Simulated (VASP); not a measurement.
# BP (F-43m) in VASP: notebook

BP is run at these levels: r2SCAN+rVV10; tasks: single point, relaxation of cell and atoms.

All numbers are computed with VASP 6.6.1; they aren't measurements. Logs are shortened: lines on timing, memory, paths and dates and some standing lists are left out, and cuts for length are marked.

**1. The cell of the first run**

It takes space group F-43m (No. 216, cubic). Conventional cell: a = 4.531 Å, b = 4.531 Å, c = 4.531 Å, α = 90.00°, β = 90.00°, γ = 90.00°. Within 2.6 Å of B (site symmetry -43m) lie 4 P at 1.96 Å. Within 2.6 Å of P (site symmetry -43m) lie 4 B at 1.96 Å.

**2. Single point, r2SCAN+rVV10**

Contents of POSCAR:

```
BP
1.0
    0.0000000000      2.2653028635      2.2653028635
    2.2653028635      0.0000000000      2.2653028635
    2.2653028635      2.2653028635      0.0000000000
B P
1 1
Direct
    0.0000000000      0.0000000000      0.0000000000
    0.2500000000      0.2500000000      0.2500000000
```

Contents of INCAR.step1:

```
  ALGO = Normal
  EDIFF = 1E-5
  ENCUT = 550
  GGA = PE
  GGA_COMPAT = F
  ISMEAR = 0
  LASPH = T
  LCHARG = F
  LREAL = F
  LWAVE = T
  NBANDS = 11
  NELM = 120
  PREC = Accurate
  SIGMA = 0.02
```

Contents of INCAR.step2:

```
  ALGO = Normal
  BPARAM = 11.95
  CPARAM = 0.0093
  EDIFF = 1E-6
  ENCUT = 550
  GGA_COMPAT = F
  ISIF = 2
  ISMEAR = 0
  ISTART = 1
  IVDW_NL = 2
  LASPH = T
  LCHARG = F
  LMIXTAU = T
  LREAL = F
  LUSE_VDW = T
  LWAVE = F
  METAGGA = R2SCAN
  NBANDS = 11
  NELM = 120
  PREC = Accurate
  SIGMA = 0.02
```

Contents of KPOINTS:

```
k-points
0
Gamma
  10 10 10
```

Potentials or basis: VASP PAW PBE potentials, release 64 (B, P).

Started as:

```bash
cat potpaw_PBE.64/B/POTCAR potpaw_PBE.64/P/POTCAR > POTCAR
cp INCAR.step1 INCAR
mpirun -np 1 vasp_std > vasp.out
cp INCAR.step2 INCAR
mpirun -np 1 vasp_std > vasp.out
```

OUTCAR:

```text
BPARAM = 11.95
   EDIFF = 1E-6
   ENCUT = 550
   ISIF = 2
   ISMEAR = 0
   ISTART = 1
   IVDW_NL = 2
   LASPH = T
   LREAL = F
   METAGGA = R2SCAN
   NELM = 120
   PREC = Accurate

 ion  position               nearest neighbor table
   1  0.000  0.000  0.000-   2 1.96   2 1.96   2 1.96   2 1.96
   2  0.250  0.250  0.250-   1 1.96   1 1.96   1 1.96   1 1.96

  LATTYP: Found a face centered cubic cell.
 ALAT       =     4.5306057270

  Lattice vectors:

 A1 = (   0.0000000000,   2.2653028635,   2.2653028635)
 A2 = (   2.2653028635,   0.0000000000,   2.2653028635)
 A3 = (   2.2653028635,   2.2653028635,   0.0000000000)

Analysis of symmetry for initial positions (statically):
=====================================================================
 Subroutine PRICEL returns:
 Original cell was already a primitive cell.

 Routine SETGRP: Setting up the symmetry group for a
 face centered cubic supercell.

 Subroutine GETGRP returns: Found 24 space group operations
 (whereof 24 operations were pure point group operations)
 out of a pool of 48 trial point group operations.

The static configuration has the point symmetry T_d .

Analysis of symmetry for dynamics (positions and initial velocities):
=====================================================================
 Subroutine PRICEL returns:
 Original cell was already a primitive cell.

 Routine SETGRP: Setting up the symmetry group for a
 face centered cubic supercell.

 Subroutine GETGRP returns: Found 24 space group operations
 (whereof 24 operations were pure point group operations)
 out of a pool of 48 trial point group operations.

The dynamic configuration has the point symmetry T_d .

 Subroutine INISYM returns: Found 24 space group operations
 (whereof 24 operations are pure point group operations),
 and found     1 'primitive' translations

----------------------------------------------------------------------------------------

                                     Primitive cell

  volume of cell :      23.2492

  direct lattice vectors                    reciprocal lattice vectors
     0.000000000  2.265302864  2.265302864    -0.220721038  0.220721038  0.220721038
     2.265302864  0.000000000  2.265302864     0.220721038 -0.220721038  0.220721038
     2.265302864  2.265302864  0.000000000     0.220721038  0.220721038 -0.220721038

  length of vectors
     3.203622032  3.203622032  3.203622032     0.382300053  0.382300053  0.382300053

  position of ions in fractional coordinates (direct lattice)
     0.000000000  0.000000000  0.000000000
     0.250000000  0.250000000  0.250000000

  ion indices of the primitive-cell ions
   primitive index   ion index
                 1           1
                 2           2

----------------------------------------------------------------------------------------

 KPOINTS: k-points

Automatic generation of k-mesh.
 Grid dimensions read from file:
 generate k-points for:   10   10   10

 Generating k-lattice:

  Cartesian coordinates                     Fractional coordinates (reciprocal lattice)
    -0.022072104  0.022072104  0.022072104     0.100000000  0.000000000  0.000000000
     0.022072104 -0.022072104  0.022072104     0.000000000  0.100000000  0.000000000
     0.022072104  0.022072104 -0.022072104     0.000000000  0.000000000  0.100000000

  Length of vectors
     0.038230005  0.038230005  0.038230005

  Shift w.r.t. Gamma in fractional coordinates (k-lattice)
     0.000000000  0.000000000  0.000000000

 Subroutine IBZKPT returns following result:
 ===========================================

 Found     47 irreducible k-points:

 Following reciprocal coordinates:
            Coordinates               Weight
  0.000000  0.000000  0.000000      1.000000
  0.100000  0.000000  0.000000      8.000000
  0.200000  0.000000  0.000000      8.000000
  0.300000  0.000000  0.000000      8.000000
  0.400000  0.000000  0.000000      8.000000
  0.500000  0.000000  0.000000      4.000000
[... 16 lines left out ...]
  0.300000  0.300000  0.000000      6.000000
  0.400000  0.300000  0.000000     24.000000
 [... further k-points ...]
   k-points           NKPTS =     47   k-points in BZ     NKDIM =     47   number of bands    NBANDS=     11
   number of dos      NEDOS =    301   number of ions     NIONS =      2
   total plane-waves  NPLWV =  21952
   dimension x,y,z NGX =    28 NGY =   28 NGZ =   28
   dimension x,y,z NGXF=    56 NGYF=   56 NGZF=   56
   ions per type =               1   1
   NGX,Y,Z   is equivalent  to a cutoff of  14.53, 14.53, 14.53 a.u.
   NGXF,Y,Z  is equivalent  to a cutoff of  29.06, 29.06, 29.06 a.u.
 SYSTEM =  unknown system
   PREC   = accura    normal or accurate (medium, high low for compatibility)
   ISTART =      1    job   : 0-new  1-cont  2-samecut
   ICHARG =      0    charge: 1-file 2-atom 10-const
   ISPIN  =      1    spin polarized calculation?
   LNONCOLLINEAR =      F non collinear calculations
   LSORBIT =      F    spin-orbit coupling
   LASPH  =      T    aspherical Exc in radial PAW
   ENCUT  =  550.0 eV  40.42 Ry    6.36 a.u.   6.13  6.13  6.13*2*pi/ulx,y,z
   NELM   =    120;   NELMIN=  2; NELMDL=  0     # of ELM steps
   EDIFF  = 0.1E-05   stopping-criterion for ELM
   LREAL  =      F    real-space projection
   EDIFFG = 0.1E-04   stopping-criterion for IOM
   NSW    =      0    number of steps for IOM
   IBRION =     -1    ionic relax: 0-MD 1-quasi-New 2-CG
   NFREE  =      0    steps in history (QN), initial steepest desc. (CG)
   ISIF   =      2    stress and relaxation
   ISYM   =      2    0-nonsym 1-usesym 2-fastsym
   POTIM  = 0.5000    time-step for ionic-motion
   TEBEG  =    0.0;   TEEND  =   0.0 temperature during run
   PSTRESS=    0.0 pullay stress
   NELECT =       8.0000    total number of electrons
   NUPDOWN=      -1.0000    fix difference up-down
   EMIN   =  10.00;   EMAX   =-10.00  energy-range for DOS
   EFERMI =   0.00;   METHOD = LEGACY
   ISMEAR =     0;   SIGMA  =   0.02  broadening in eV -4-tet -1-fermi 0-gaus
   EFERMI_NEDOS =   21; number of points for ismear=-14 and -15
   IALGO  =     38    algorithm
   IMIX   =      4    mixing-type and parameters
     AMIX     =   0.40;   BMIX     =  1.00
     AMIX_MAG =   1.60;   BMIX_MAG =  1.00
  volume/ion in A,a.u.               =      11.62        78.45
  Fermi-wavevector in a.u.,A,eV,Ry     =   1.147190  2.167874 17.905867  1.316044
  Thomas-Fermi vector in A             =   2.283871
   LORBIT       =      0    0 simple, 1 ext, 2 COOP (PROOUT), +10 PAW based schemes
   METAGGA = R2SCAN    functional components
   LHFCALC =     F    Hartree Fock is set to
   AEXX    =    0.0000 exact exchange contribution
   IVDW_NL    =     2    kernel type
   BPARAM     =11.9500
   IVDW    =     0    specifies the selected vdW correction
   LEPSILON=     F    determine dielectric tensor
   LRPA    =     F    only Hartree local field effects (RPA)
 non-spin polarized calculation
 Gauss-broadening in eV      SIGMA  =   0.02
  energy-cutoff  :      550.00
  volume of cell :       23.25
 maximum number of plane-waves:       701
 NGX is ok and might be reduce to    28

 number of electron       8.0000000 magnetization

 Free energy of the ion-electron system (eV)
  ---------------------------------------------------
  ext. energy  EPLUGINS =         0.00000000
  ---------------------------------------------------
  free energy    TOTEN  =       -17.22720700 eV

  energy without entropy =      -17.22720700  energy(sigma->0) =      -17.22720700

 E-fermi :   7.5587     XC(G=0): -11.5545

 val. band max:        7.4502394311   @ k =   0.0000   0.0000   0.0000
 cond. band min:       8.8607606254   @ k =   0.4000   0.4000   0.0000
 fundamental gap:      1.4105211943
 Fermi energy:         7.5586732341

 k-point     1 :       0.0000    0.0000    0.0000
  band No.  band energies     occupation
      1      -8.8661      2.00000
      2       7.4502      2.00000
      3       7.4502      2.00000
      4       7.4502      2.00000
      5      11.0919      0.00000
      6      11.0919      0.00000
      7      11.0919      0.00000
      8      15.5309      0.00000
      9      19.8138      0.00000
     10      20.1052      0.00000
     11      20.1052      0.00000

 k-point     2 :       0.1000    0.0000    0.0000
  band No.  band energies     occupation
      1      -8.6758      2.00000
      2       6.0738      2.00000
      3       7.1368      2.00000
      4       7.1368      2.00000
      5      11.5286      0.00000
      6      11.5286      0.00000
      7      11.5852      0.00000
      8      16.0670      0.00000
      9      19.4206      0.00000
     10      19.4206      0.00000
     11      20.4114      0.00000

 k-point     3 :       0.2000    0.0000    0.0000
  band No.  band energies     occupation
      1      -8.1120      2.00000
      2       3.5991      2.00000
      3       6.5417      2.00000
      4       6.5417      2.00000
      5      11.8393      0.00000
      6      12.2971      0.00000
      7      12.2971      0.00000
      8      17.2953      0.00000
      9      18.8156      0.00000
     10      18.8156      0.00000
     11      21.2805      0.00000
[... 267 lines left out ...]
 k-point    23 :       0.3000    0.3000    0.0000
  band No.  band energies     occupation
      1      -6.6288      2.00000
      2       2.3287      2.00000
      3       4.0296      2.00000
      4       4.0296      2.00000
      5       9.1601      0.00000
      6      11.6634      0.00000
      7      16.9708      0.00000
      8      16.9708      0.00000
      9      21.5012      0.00000
     10      22.5152      0.00000
     11      25.1133      0.00000

 k-point    24 :       0.4000    0.3000    0.0000
  band No.  band energies     occupation
      1      -5.7528      2.00000
      2       0.9144      2.00000
      3       3.1656      2.00000
      4       3.7168      2.00000
      5       9.4615      0.00000
      6      11.3644      0.00000
      7      17.6289      0.00000
      8      17.6411      0.00000
      9      22.5359      0.00000
     10      23.5045      0.00000
     11      25.6383      0.00000

 [... further k-points ...]

------------------------ aborting loop because EDIFF is reached ----------------------------------------

  FORCE on cell =-STRESS in cart. coord.  units (eV):
  Direction    XX          YY          ZZ          XY          YZ          ZX
  --------------------------------------------------------------------------------------
  -------------------------------------------------------------------------------------
  Total       -0.0628806     -0.0628806     -0.0628806     -0.0000000      0.0000000      0.0000000
  in kB       -4.3332967     -4.3332967     -4.3332967     -0.0000000      0.0000000      0.0000000
  external PRESSURE =      -4.3332967 kB  Pullay stress =       0.0000000 kB

 VOLUME and BASIS-vectors are now :
 -----------------------------------------------------------------------------
  energy-cutoff  :      550.00
  volume of cell :       23.25
      direct lattice vectors                 reciprocal lattice vectors
     0.000000000  2.265302864  2.265302864    -0.220721038  0.220721038  0.220721038
     2.265302864  0.000000000  2.265302864     0.220721038 -0.220721038  0.220721038
     2.265302864  2.265302864  0.000000000     0.220721038  0.220721038 -0.220721038

 POSITION                                       TOTAL-FORCE (eV/Angst)
 -----------------------------------------------------------------------------------
      0.00000      0.00000      0.00000        -0.000000     -0.000000     -0.000000
      1.13265      1.13265      1.13265         0.000000      0.000000      0.000000
 -----------------------------------------------------------------------------------
    total drift:                               -0.000000     -0.000000     -0.000000

  FREE ENERGIE OF THE ION-ELECTRON SYSTEM (eV)
  ---------------------------------------------------
  free  energy   TOTEN  =       -17.2272069983 eV

  energy  without entropy=      -17.2272069983  energy(sigma->0) =      -17.22720700
```

Wall time 87 s (1 thread of Intel Xeon 8481C, shared host); peak memory 0.26 GiB.

What came out:

| Quantity | Value |
| --- | --- |
| Free energy | -17.2272 eV |
| Pressure | -0.4 GPa |
| Band gap on the k mesh | 1.41 eV (least direct gap 3.64 eV) |

Levels at points of the mesh, in eV from the valence-band top:
```
           k point  band 2  band 3  band 4  band 5  band 6  band 7
(0.00, 0.00, 0.00)    0.00    0.00    0.00    3.64    3.64    3.64
(0.50, 0.00, 0.00)   -9.55   -1.87   -1.87    4.15    5.02    5.02
(0.50, 0.50, 0.00)   -9.16   -4.37   -4.37    1.50    1.87   13.11
```

Caveat: the PAW data sets were made with another functional, which shifts forces and pressure a little. A k mesh can miss the band edges.

**3. Relaxation of cell and atoms, r2SCAN+rVV10**

This run uses another cell than the first one, of 11.54 Å³/atom.

Contents of POSCAR:

```
BP
1.0
    0.0000000000      2.2600000000      2.2600000000
    2.2600000000      0.0000000000      2.2600000000
    2.2600000000      2.2600000000      0.0000000000
B P
1 1
Direct
    0.0000000000      0.0000000000      0.0000000000
    0.2500000000      0.2500000000      0.2500000000
```

Contents of INCAR.step1:

```
SYSTEM = BP
PREC = Accurate
ENCUT = 550
ISMEAR = 0
SIGMA = 0.02
LREAL = .False.
LASPH = .True.
NELM = 120
GGA = PE
ALGO = Normal
EDIFF = 1E-5
LWAVE = .True.
LCHARG = .False.
GGA_COMPAT = .False.
IBRION = 2
ISIF = 3
EDIFFG = -0.005
NELMIN = 4
NSW = 100
```

Contents of INCAR.step2:

```
SYSTEM = BP
PREC = Accurate
ENCUT = 550
EDIFF = 1E-7
ISMEAR = 0
SIGMA = 0.02
LREAL = .False.
LASPH = .True.
NELM = 120
ALGO = Normal
ISIF = 3
LWAVE = .False.
LCHARG = .False.
METAGGA = R2SCAN
LMIXTAU = .True.
LUSE_VDW = .True.
IVDW_NL = 2
BPARAM = 11.95
CPARAM = 0.0093
IBRION = 2
NSW = 100
EDIFFG = -0.002
ISTART = 1
GGA_COMPAT = .False.
NELMIN = 4
```

Contents of KPOINTS:

```
regular mesh
0
Gamma
  10 10 10
  0 0 0
```

Potentials or basis: VASP PAW PBE potentials, release 64 (B, P).

Started as:

```bash
cat potpaw_PBE.64/B/POTCAR potpaw_PBE.64/P/POTCAR > POTCAR
cp INCAR.step1 INCAR
mpirun -np 1 vasp_std > vasp.out
cp INCAR.step2 INCAR
mpirun -np 1 vasp_std > vasp.out
```

Wall time 2.4 min (1 thread of Intel Xeon 8481C, shared host); peak memory 0.21 GiB.

Results (log left out):

```
Free energy                           : -17.2272 eV
Relaxed volume                        : 11.60 Å³/atom
Relaxed cell                          : a = 3.201 Å, b = 3.201 Å, c = 3.201 Å, α = 60.00°, β = 60.00°, γ = 60.00°
Space group after relaxing (to 0.1 Å) : F-43m (No. 216)
Energy gained by relaxing             : 0.1 meV/atom
Ionic steps                           : 3
Pressure after relaxing               : 0.0 GPa
Band gap on the k mesh                : 1.41 eV (least direct gap 3.65 eV)
```

Step by step:
```csv
step,energy change (eV),largest force (eV/Å),pressure (GPa),volume (Å³)
1,0.0000,0.0000,0.79,23.09
2,-0.0001,0.0000,-0.63,23.28
3,-0.0003,0.0000,0.01,23.19
```

Final structure:
```cif
data_structure
_symmetry_space_group_name_H-M 'P 1'
_symmetry_Int_Tables_number 1
_cell_length_a 3.2009
_cell_length_b 3.2009
_cell_length_c 3.2009
_cell_angle_alpha 60.000
_cell_angle_beta 60.000
_cell_angle_gamma 60.000
_cell_volume 23.19
loop_
_atom_site_label
_atom_site_type_symbol
_atom_site_fract_x
_atom_site_fract_y
_atom_site_fract_z
_atom_site_occupancy
B1 B 0.00000 0.00000 0.00000 1
P1 P 0.25000 0.25000 0.25000 1
```

Levels at points of the mesh, in eV from the valence-band top:
| k point | band 1 | band 2 | band 3 | band 4 | band 5 | band 6 | band 7 | band 8 |
| --- | --- | --- | --- | --- | --- | --- | --- | --- |
| (0.00, 0.00, 0.00) | -16.34 | 0.00 | 0.00 | 0.00 | 3.65 | 3.65 | 3.65 | 8.12 |
| (0.50, 0.00, 0.00) | -12.81 | -9.57 | -1.88 | -1.88 | 4.17 | 5.02 | 5.02 | 10.89 |
| (0.50, 0.50, 0.00) | -11.13 | -9.18 | -4.38 | -4.38 | 1.49 | 1.87 | 13.13 | 13.13 |

Caveat: the PAW data sets were made with another functional, which shifts forces and pressure a little. A k mesh can miss the band edges.
